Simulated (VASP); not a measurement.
Input of a VASP 6.6.1 run:

Contents of INCAR:

```
SYSTEM = PtSe2
  PREC = Accurate
  ENCUT = 400
  EDIFF = 1E-6
  ISMEAR = 0
  SIGMA = 0.04
  LREAL = .FALSE.
  LASPH = .TRUE.
  NELM = 120
  ALGO = Normal
  ISIF = 2
  LWAVE = .FALSE.
  LCHARG = .FALSE.
  LDIPOL = .TRUE.
  IDIPOL = 3
  DIPOL = 0.5 0.5 0.622
  GGA = RE
  IVDW = 12
  NBANDS = 18
  GGA_COMPAT = .FALSE.
  NELMDL = -8
```

Contents of KPOINTS:

```
Automatic mesh
0
G
  12 12 1
  0 0 0
```

Contents of POSCAR:

```
PtSe2
1.0
    3.7505367073      0.0000000000      0.0000000000
   -1.8752683536      3.2480600664      0.0000000000
    0.0000000000      0.0000000000     24.0000000000
Se Pt
2 1
Direct
    0.0000000000      0.0000000000      0.5676370393
    0.3333333333      0.6666666667      0.6758612326
    0.6666666667      0.3333333333      0.6214899249
```

Potentials or basis: VASP PAW PBE potentials, release 64 (Se, Pt).

Command:

```sh
$ cat potpaw_PBE.64/Se/POTCAR potpaw_PBE.64/Pt/POTCAR > POTCAR
$ mpirun -np 1 vasp_std > vasp.out
```

**Question.** What does it give for the dispersion energy per atom?

**Answer.** -0.588 eV.

**Question.** What does it give for the largest force?

**Answer.** 0.128 eV/Å.

**Question.** Estimate the band gap on the k mesh.

**Answer.** 1.44 eV (least direct gap 1.59 eV).

Forces in eV/Å, atoms in the order of the input:
```
Se   0.000  0.000 -0.128
Se   0.000  0.000  0.026
Pt   0.000  0.000  0.101
```

Caveat: the PAW data sets were made with another functional, which shifts forces and pressure a little; spin-orbit coupling is left out, which moves the levels of the heavy elements.

Time and hardware: the revPBE+D3(BJ) single point behind this (3 atoms in its input) took 73 s of wall time on one MPI rank of Intel Xeon 8481C. The host was shared with other jobs.
